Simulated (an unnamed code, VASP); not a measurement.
# Two plane-wave programs on SnO

```
CELL_PARAMETERS angstrom
3.35500 0.00000 0.00000
0.00000 5.67410 0.00000
0.00000 0.00000 4.22197
ATOMIC_POSITIONS crystal
Sn 0.90516 0.17583 0.45985
Sn 0.50000 0.76809 0.01314
O 0.00000 0.89125 0.73686
O 0.50000 0.10875 0.23686
```

Alike in both runs: task single point; functional LDA; k mesh 8 × 6 × 6; occupations gaussian, width 0.05 eV; no spin polarisation.

|  | VASP | unnamed code |
| --- | --- | --- |
| version | VASP 6.6.1 | unnamed code |
| potentials or method | VASP PAW LDA potentials, release 64 (Sn_d, O) | scalar-relativistic, plane waves, PAW |
| plane-wave cutoff (eV) | 520 | 420 |
| valence electrons in the cell | 40 | 40 |

|  | VASP | unnamed code | unnamed code less VASP |
| --- | --- | --- | --- |
| gap on the k mesh at the Fermi level (eV) | 0.93 | 0.96 | +0.028 |
| least direct gap on the mesh (eV) | 1.12 | 1.14 | +0.023 |
| pressure (GPa) | 14.4 | 14.6 | +0.20 |
| traceless stress, the component that is largest in VASP (GPa) | 15.87 | 16.48 | +0.609 |
| rms of the force components (eV/Å) | 4.830 | 4.985 | +0.1547 |

LDA's correlation is that of Perdew and Zunger in VASP and of Perdew and Wang (1992) in the unnamed code. Atom by atom the forces differ by 0.172 eV/Å (rms over components).

Time and hardware:

|  | VASP | unnamed code |
| --- | --- | --- |
| wall time | not given | 35 s |
| run on | 1 core | 1 thread |
| processor | Intel Xeon 8259CL | Arm Neoverse V1 |
| launch command | `mpirun -np 1 vasp_std > vasp.out` | `dft run input.yaml --threads 1 --pin off --max-ram 2560MiB --backend cpu --events-out ev --progress --plain --runs-dir out` |

Each run was timed once on a host shared with other jobs, which can slow it. A run may also have computed things that aren't shown. The unnamed code was a development build.
